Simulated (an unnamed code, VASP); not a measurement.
# MgSnO4: VASP beside the unnamed code

```xyz
6
Lattice="4.4513 0.0000 0.0000 -2.2256 3.8549 0.0000 0.0000 0.0000 4.8064" Properties=species:S:1:pos:R:3 pbc="T T T"
Mg    0.0000    0.0000    0.0000
Sn    0.0000    0.0000    2.4032
O     0.0000    2.5700    2.4032
O     2.2256    1.2850    2.4032
O     0.0000    2.5700    0.0000
O     2.2256    1.2850    0.0000
```

Alike in both runs: task single point; functional PBE; k mesh 6 × 6 × 4; occupations gaussian, width 0.1 eV; no spin polarisation.

```csv
,VASP,unnamed code
version,VASP 6.6.1,unnamed code
potentials or method,"VASP PAW PBE potentials, release 64 (Mg, Sn_d, O)","scalar-relativistic, plane waves, PAW"
plane-wave cutoff (eV),520,420
valence electrons in the cell,40,48
```

The unnamed code gave:

| Item | Value |
| --- | --- |
| gap on the k mesh at the Fermi level (eV) | none |
| pressure (GPa) | -6.1 |
| traceless stress, the component that is largest in VASP (GPa) | 25.65 |

Which values does VASP return?

gap on the k mesh at the Fermi level (eV): none; pressure (GPa): -6.2; traceless stress, the component that is largest in VASP (GPa): 25.63.

A gap of «none» marks a metal or a gap that the smearing closes. VASP's potentials hold 40 valence electrons a cell and the unnamed code's 48, so a difference there can come from the potentials and not from the codes.

Cost of the runs:

|  | VASP | unnamed code |
| --- | --- | --- |
| wall time | not given | 14 s |
| run on | 1 core | 1 thread |
| processor | virtual AMD Turin | Intel Xeon at 2.5 GHz (Skylake/Cascade Lake) |
| launch command | `mpirun -np 1 vasp_std > vasp.out` | `dft run input.yaml --threads 1 --pin off --max-ram 2560MiB --backend cpu --events-out ev --progress --plain --runs-dir out` |

Each time is that of a single run on a shared host, so it is rough. A run may also have computed things that aren't shown. The unnamed code was a development build.
